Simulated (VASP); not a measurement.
The system is Ni.

```
CELL_PARAMETERS angstrom
2.27759 0.00000 0.00000
0.00000 2.27759 0.00000
0.00000 0.00000 2.27759
ATOMIC_POSITIONS crystal
Ni 0.00000 0.00000 0.00000
```

```yaml
Program: VASP 6.6.1
Task: relaxation of cell and atoms
Functional: PBE
Potentials_or_basis: VASP PAW PBE potentials, release 64 (Ni)
Cutoff: 600 eV
k_mesh: 14 × 14 × 14
Occupations: fermi-dirac, width 0.1 eV
Spin: no spin polarisation
```

At the start: pressure 10.5 GPa; volume 11.81 Å³/atom.

How do energy, volume and symmetry change on relaxing?

Over 3 steps the energy falls by 23.6 meV/atom and the volume is 12.58 Å³/atom (+6.5 %); space group Pm-3m (No. 221, to 0.05 Å).

The path:
```tsv
step	energy change (eV)	largest force (eV/Å)	pressure (GPa)	volume (Å³)
1	0.0000	0.0000	10.50	11.81
2	-0.0115	0.0000	-6.05	13.19
3	-0.0236	0.0000	0.00	12.58
```

Final structure:
```cif
data_structure
_symmetry_space_group_name_H-M 'P 1'
_symmetry_Int_Tables_number 1
_cell_length_a 2.3259
_cell_length_b 2.3259
_cell_length_c 2.3259
_cell_angle_alpha 90.000
_cell_angle_beta 90.000
_cell_angle_gamma 90.000
_cell_volume 12.58
loop_
_atom_site_label
_atom_site_type_symbol
_atom_site_fract_x
_atom_site_fract_y
_atom_site_fract_z
_atom_site_occupancy
Ni1 Ni 0.00000 0.00000 0.00000 1
```

Caveat: the run has no spin polarisation.

The PBE cell relaxation behind this took 22 s of wall time on one MPI rank of Intel Xeon 6975P-C (Granite Rapids). The command was `mpirun -np 1 vasp_std > vasp.out`. The host was shared, so the time is rough.
